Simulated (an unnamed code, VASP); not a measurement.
**CrTe2: VASP beside the unnamed code**

INCAR

```
SYSTEM = CrTe2
PREC = Accurate
ENCUT = 520
EDIFF = 1E-6
ISMEAR = 0
SIGMA = 0.01
LREAL = .False.
LASPH = .True.
NELM = 100
ALGO = Normal
ISIF = 2
LWAVE = .False.
LCHARG = .False.
LDIPOL = .True.
IDIPOL = 3
DIPOL = 0.5 0.5 0.290
GGA = PS
NBANDS = 19
```

The input KPOINTS:

```
regular mesh
0
Gamma
  6 6 1
  0 0 0
```

POSCAR

```
CrTe2
1.0
    3.4864314210      0.0000000000      0.0000000000
   -1.7432157105      3.0193381791      0.0000000000
    0.0000000000      0.0000000000     31.0453894408
Cr Te
1 2
Direct
    0.3333333333      0.6666666667      0.2898981189
    0.6666666667      0.3333333333      0.3441764709
    0.6666666667      0.3333333333      0.2356197669
```

Input for the unnamed code:

```yaml
crystal:
  lattice:
    - [3.486431421, 0.0, 0.0]
    - [-1.7432157105, 3.0193381791, 0.0]
    - [0.0, 0.0, 31.0453894408]
  atoms:
    - { symbol: Cr, position: [0.3333333333, 0.6666666667, 0.2898981189] }
    - { symbol: Te, position: [0.6666666667, 0.3333333333, 0.3441764709] }
    - { symbol: Te, position: [0.6666666667, 0.3333333333, 0.2356197669] }
  periodic: [true, true, false]
kpoints:
  mp_grid: { grid: [6, 6, 1] }
hamiltonian:
  xc: pbesol
scf:
  occupations: { method: fixed }
  n_extra_bands: 4
output:
  forces: true
  stress: true
  eigenvalues: true
```

Alike in both runs: task single point; functional PBEsol; k mesh 6 × 6 × 1; no spin polarisation.

|  | VASP | unnamed code |
| --- | --- | --- |
| version | VASP 6.6.1 | unnamed code |
| potentials or method | VASP PAW PBE potentials, release 64 (Cr_pv, Te) | plane waves, PAW |
| plane-wave cutoff (eV) | 520 | 420 |
| occupations | gaussian, width 0.01 eV | fixed |
| valence electrons in the cell | 24 | 46 |

The unnamed code gave:

- gap on the k mesh at the Fermi level (eV): 0.51
- rms of the force components (eV/Å): 0.052

Question: Estimate VASP's values.

Answer: gap on the k mesh at the Fermi level (eV): 0.51; rms of the force components (eV/Å): 0.045.

VASP's potentials were made for PBE, not for PBEsol. Atom by atom the forces differ by 0.006 eV/Å (rms over components). VASP's potentials hold 24 valence electrons a cell and the unnamed code's 46, so a difference there can come from the potentials and not from the codes.

Neither program's run includes spin-orbit coupling.

How long it took:

|  | VASP | unnamed code |
| --- | --- | --- |
| wall time | not given | 3.5 s |
| run on | 1 core | 4 threads |
| processor | Intel Xeon 8259CL | Arm Neoverse N1 |
| launch command | `mpirun -np 1 vasp_std > vasp.out` | `dft run input.yaml --threads 4 --pin off --max-ram 4608MiB --backend cpu --events-out ev --progress --plain --runs-dir out` |

Each time is that of a single run on a shared host, so it is rough. A run may also have computed things that aren't shown. The unnamed code was a development build.
